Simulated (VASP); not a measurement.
Runs of VASP 6.6.1 on TaN. The structure is that of space group P6_3/mmc (No. 194), or close to it. The cells are those of the table. 

| task | cell | k mesh | cutoff (eV) | smearing | gap on the mesh (eV) | pressure (GPa) |
| --- | --- | --- | --- | --- | --- | --- |
| relaxation of cell and atoms | relaxed from a = 3.048, b = 3.048, c = 4.918 Å, angles 90.0, 90.0, 120.0°, 4 atoms | 6 × 6 × 4 | 600 | gaussian 0.1 eV | none | 0.4 |
| relaxation of cell and atoms | relaxed to 5 GPa from a = 2.874, b = 2.874, c = 5.815 Å, angles 90.0, 90.0, 120.0°, 4 atoms | 18 × 18 × 8 | 600 | fermi-dirac 0.15 eV | none | 5.0 |
| single point | a = 2.872, b = 2.872, c = 5.821 Å, angles 90.0, 90.0, 120.0°, 4 atoms | 18 × 18 × 8 | 520 | gaussian 0.1 eV | none | 2.0 |
| single point | a = 2.860, b = 2.860, c = 5.794 Å, angles 90.0, 90.0, 120.0°, 4 atoms | 18 × 18 × 8 | 520 | fermi-dirac 0.15 eV | none | (a) |
| single point | a = 2.873, b = 2.873, c = 5.814 Å, angles 90.0, 90.0, 120.0°, 4 atoms | 6 × 6 × 4 | 520 | gaussian 0.1 eV | none | 2.1 |

Alike in all rows: level LDA; potentials or basis VASP PAW LDA potentials, release 64 (Ta_pv, N); no spin polarisation.

**Question.** Fill in the values left out.

**Answer.** (a) 7.1.

Caveats: some runs use coarse meshes; spin-orbit coupling is left out, which moves the levels of the heavy elements; a cell axis changed by over 15 % at a fixed basis, so the end point is rough (at least some runs); the cell is relaxed towards a set pressure, so the run minimises the enthalpy, not the energy (at least some runs); the cell stands under pressure (at least some runs).

A k mesh can miss the band edges, and the runs leave out spin-orbit coupling on Ta.

A gap of «none» marks levels without a gap at the run's occupations.

Wall times with 4 atoms in the input: LDA single point (3 runs), 44 s to 6.3 min each; LDA cell relaxation (2 runs), 3.9 to 33 min each. They ran on one MPI rank of AMD EPYC 7R43 (Zen 3). Launch command: `mpirun -np 1 vasp_std > vasp.out`. This isn't a like-for-like benchmark. The hosts were shared with other jobs, which can slow a run.
